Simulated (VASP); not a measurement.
# C in VASP: notebook, part 2 of 2

VASP 6.6.1. Earlier steps stand in the parts before.

## (3) Single point, PBE

File INCAR:

```
SYSTEM = C
ALGO = Normal
EDIFF = 1E-6
ENCUT = 520
GGA = PE
GGA_COMPAT = .FALSE.
ISIF = 2
ISMEAR = -1
LASPH = .TRUE.
LCHARG = .FALSE.
LREAL = Auto
LWAVE = .FALSE.
NBANDS = 86
NELM = 120
NELMDL = -8
PREC = Accurate
SIGMA = 0.02
```

File KPOINTS:

```
k-points
0
G
  1 1 1
  0 0 0
```

File POSCAR:

```
C
1.0
    9.8640000000      0.0000000000      0.0000000000
   -4.9320000000      8.5424750000      0.0000000000
    0.0000000000      0.0000000000     11.0000000000
C
32
Direct
   -0.0005363765      0.0035703938      0.0930090909
    0.1640513068      0.0827863119      0.0958818182
   -0.0002769514      0.2484525855      0.0960181818
    0.1696361564      0.3358862625      0.0941636364
   -0.0005954596      0.4984035657      0.0909727273
    0.1643024160      0.5813420584      0.0955545455
   -0.0026128905      0.7545471307      0.0844545455
    0.1645456409      0.8340791164      0.0958545455
    0.2461591488      0.0016856941      0.1016363636
    0.4147833128      0.0862981747      0.0978909091
    0.2511340148      0.2533223685      0.0893636364
    0.4168440907      0.3331001847      0.0802727273
    0.2502056355      0.5021144340      0.0926727273
    0.4199282771      0.5879911852      0.0912272727
    0.2505934690      0.7494432234      0.0984363636
    0.4152507521      0.8323465974      0.0973636364
    0.4962487912      0.0005267794      0.0955363636
    0.6612329394      0.0774131619      0.0898636364
    0.5025509386      0.2542705715      0.0903000000
    0.6665364277      0.3341069187      0.0810272727
    0.5010196896      0.5018568974      0.0862090909
    0.6675769577      0.5855797061      0.0870090909
    0.5013128982      0.7516322846      0.0896363636
    0.6689500188      0.8358116354      0.0940545455
    0.7470782812      0.0029967896      0.0971000000
    0.9154527424      0.0829736113      0.0912545455
    0.7474965505      0.2472234335      0.0860000000
    0.9108773018      0.3302906944      0.0917636364
    0.7518320104      0.5032382301      0.0801454545
    0.9177458874      0.5868908016      0.0825545455
    0.7513224810      0.7543481251      0.0863636364
    0.9167001384      0.8356711609      0.0833636364
```

Potentials or basis: VASP PAW PBE potentials, release 64 (C).

Launch:

```
$ cat potpaw_PBE.64/C/POTCAR > POTCAR
$ mpirun -np 1 vasp_gam > vasp.out
```

OUTCAR:

```text
SYSTEM = C
   EDIFF = 1E-6
   ENCUT = 520
   GGA = PE
   ISIF = 2
   ISMEAR = -1
   LASPH = .TRUE.
   LREAL = Auto
   NELM = 120
   NELMDL = -8
   PREC = Accurate

 ion  position               nearest neighbor table
   1  0.999  0.004  0.093-  26 1.40   2 1.41  32 1.44
   2  0.164  0.083  0.096-   9 1.40   1 1.41  11 1.46
   3  1.000  0.248  0.096-  26 1.41   4 1.45  28 1.46
   4  0.170  0.336  0.094-  11 1.40  13 1.42   3 1.45
[... 342 lines left out ...]
  Total        2.6619880     -2.3333858     -0.6958336     -0.9389635     -0.0602289      0.0611712
  in kB        4.6013706     -4.0333663     -1.2027808     -1.6230423     -0.1041085      0.1057373
  external PRESSURE =      -0.2115922 kB  Pullay stress =       0.0000000 kB

 VOLUME and BASIS-vectors are now :
 -----------------------------------------------------------------------------
  energy-cutoff  :      520.00
  volume of cell :      926.89
      direct lattice vectors                 reciprocal lattice vectors
     9.864000000  0.000000000  0.000000000     0.101378751  0.058531046  0.000000000
    -4.932000000  8.542475000  0.000000000     0.000000000  0.117062093  0.000000000
     0.000000000  0.000000000 11.000000000     0.000000000  0.000000000  0.090909091

 POSITION                                       TOTAL-FORCE (eV/Angst)
 -----------------------------------------------------------------------------------
      9.84110      0.03050      1.02310         0.428874     -1.541947     -0.474610
      1.20990      0.70720      1.05470        -0.439379      1.923894     -0.131668
      8.63590      2.12240      1.05620        -0.570696      0.962422     -0.340258
      0.01670      2.86930      1.03580        -1.325439     -0.323221     -0.232024
      7.40000      4.25760      1.00070        -1.554825      0.382897     -0.192025
     -1.24650      4.96610      1.05110         0.447734      0.736946     -0.105093
[... 24 lines left out ...]
      3.69060      6.44400      0.95000         0.263670     -1.126143      0.237850
      4.92080      7.13870      0.91700        -0.986256      1.158118      0.605926
 -----------------------------------------------------------------------------------
    total drift:                               -0.016258      0.024117      0.013913

  FREE ENERGIE OF THE ION-ELECTRON SYSTEM (eV)
  ---------------------------------------------------
  free  energy   TOTEN  =      -295.0045418923 eV

  energy  without entropy=     -295.0045418923  energy(sigma->0) =     -295.00454189
```

Run time: 4.1 min. Hardware: 1 thread of Intel Xeon 8481C, shared host; peak memory 0.89 GiB.

Results:

```
Free energy   : -295.0045 eV
Largest force : 3.025 eV/Å
```

Forces on the atoms (eV/Å):
```
C    0.429 -1.542 -0.475
C   -0.439  1.924 -0.132
C   -0.571  0.962 -0.340
C   -1.325 -0.323 -0.232
C   -1.555  0.383 -0.192
C    0.448  0.737 -0.105
C    2.380 -1.277  0.271
C    0.477  0.204  0.100
C    1.508 -0.541 -0.556
C    0.340 -0.226 -0.004
C    0.570 -1.418  0.089
C   -0.441  1.422  1.213
C    0.862  0.010  0.201
C   -0.624 -1.538 -0.400
C   -1.747 -0.100 -0.200
C   -0.067  0.714 -0.238
C   -0.088 -0.800  0.033
C   -1.035  2.819  0.370
C   -0.575 -1.432 -0.739
C    0.686  0.529  0.484
C   -0.023 -0.113 -0.181
C   -0.068  0.334 -0.600
C    0.136  0.633  0.858
C   -1.215  0.269 -0.350
C    2.232 -1.782 -0.807
C   -0.970  1.106  0.765
C   -1.002 -0.226  0.011
C    2.147  0.565 -0.016
C   -0.091 -0.695  0.172
C    0.342 -0.630  0.155
C    0.264 -1.126  0.238
C   -0.986  1.158  0.606
```

Caveat: the k points lie up to 0.74 Å⁻¹ apart; there is no dipole correction, which matters where the two faces differ.

## (4) Single point, PBE

File INCAR:

```
ALGO = Normal ; EDIFF = 1E-6
ENCUT = 520 ; GGA = PE
GGA_COMPAT = False ; ISIF = 2
ISMEAR = -1 ; LASPH = True
LCHARG = False ; LREAL = Auto
LWAVE = False ; NBANDS = 86
NELM = 120 ; NELMDL = -8
PREC = Accurate ; SIGMA = 0.02
```

File KPOINTS:

```
k-points
0
Gamma
  1 1 1
```

File POSCAR:

```
C
1.0
    9.8640000000      0.0000000000      0.0000000000
   -4.9320000000      8.5424750000      0.0000000000
    0.0000000000      0.0000000000     11.0000000000
C
32
Direct
   -0.0028785714     -0.0015803383      0.0943363636
    0.1635137822      0.0864152368      0.0903454545
   -0.0031736371      0.2495529691      0.0899727273
    0.1624403361      0.3351604775      0.0873545455
   -0.0043192408      0.5045610318      0.0825454545
    0.1627045947      0.5888925633      0.0885454545
   -0.0043185306      0.7478511790      0.0938363636
    0.1594012726      0.8272778088      0.0963818182
    0.2455081110      0.0009716154      0.0897818182
    0.4088703198      0.0824000070      0.0910454545
    0.2476640626      0.2541886280      0.0969454545
    0.4170244793      0.3369281151      0.0896454545
    0.2465709560      0.5024890327      0.0839727273
    0.4117240419      0.5849241584      0.0843545455
    0.2484925280      0.7534935718      0.0904363636
    0.4204119217      0.8381879959      0.1010454545
    0.4978890639      0.0054902121      0.0959727273
    0.6684361005      0.0948202951      0.0975545455
    0.4973134916      0.2530414195      0.0942000000
    0.6650740603      0.3378529056      0.0887909091
    0.4933708539      0.4992112942      0.0851000000
    0.6613735010      0.5849124522      0.0842363636
    0.4995410441      0.7546173679      0.0850818182
    0.6647572011      0.8389020746      0.0812454545
    0.7484756271      0.0026690157      0.0947454545
    0.9135940368      0.0820137021      0.0913818182
    0.7506433150      0.2570449431      0.0910181818
    0.9185664417      0.3354297203      0.0872727273
    0.7467518915      0.4993634749      0.0872545455
    0.9118204381      0.5862118414      0.0815545455
    0.7454546018      0.7490803309      0.0835636364
    0.9112201103      0.8343015344      0.0911454545
```

Launch:

```
$ cat potpaw_PBE.64/C/POTCAR > POTCAR
$ mpirun -np 1 vasp_gam > vasp.out
```

It took 3.8 min on 1 thread of Intel Xeon 8481C, shared host; peak memory 0.89 GiB.

The run converged. Its results:

```yaml
Free_energy: -294.7046 eV
Largest_force: 3.479 eV/Å
```

Forces in eV/Å, atoms in the order of the input:
```
C   -0.926  1.016 -0.526
C    0.606 -0.403  0.718
C    0.294  0.088 -0.156
C    0.836  0.268  0.490
C    1.538 -0.744  0.276
C    1.077 -1.146 -0.723
C   -1.515  1.221 -0.566
C    0.015  3.410 -0.689
C   -0.752 -1.273  0.524
C    1.125  1.597  0.400
C    0.367 -0.589 -1.312
C   -1.657 -1.287  0.592
C   -1.050  0.248  0.485
C    0.460  0.326 -0.161
C    1.101 -0.132  1.082
C   -2.284  0.065 -1.581
C    1.128 -0.099  0.406
C    0.021 -2.934 -0.312
C    0.426 -0.776 -0.733
C   -0.052 -1.391  0.358
C    0.683  1.999 -0.075
C    0.682 -1.149  0.108
C   -0.033 -0.766  0.503
C    0.826 -1.373  0.823
C   -0.979  1.107 -0.575
C    0.063  0.595  0.493
C    0.601  0.058  0.025
C   -2.049  0.949 -0.172
C   -1.876  2.101 -0.567
C    0.521 -1.447  0.843
C   -0.765  1.619 -0.074
C    1.566 -1.158  0.096
```

Caveat: the k points lie up to 0.74 Å⁻¹ apart; there is no dipole correction, which matters where the two faces differ.

## (5) Overview

| cell | largest force (eV/Å) |
| --- | --- |
| as given, atomic positions A | - |
| as given, atomic positions B | 3.03 |
| as given, atomic positions C | 3.48 |

Alike in all rows: task single point; level PBE; potentials or basis VASP PAW PBE potentials, release 64 (C); no spin polarisation; k mesh 1 × 1 × 1; cutoff (eV) 520; smearing fermi-dirac 0.02 eV.

Caveats: all runs use coarse meshes; there is no dipole correction, which matters where the two faces differ.

Absolute energies hang on the potentials; compare differences alone.
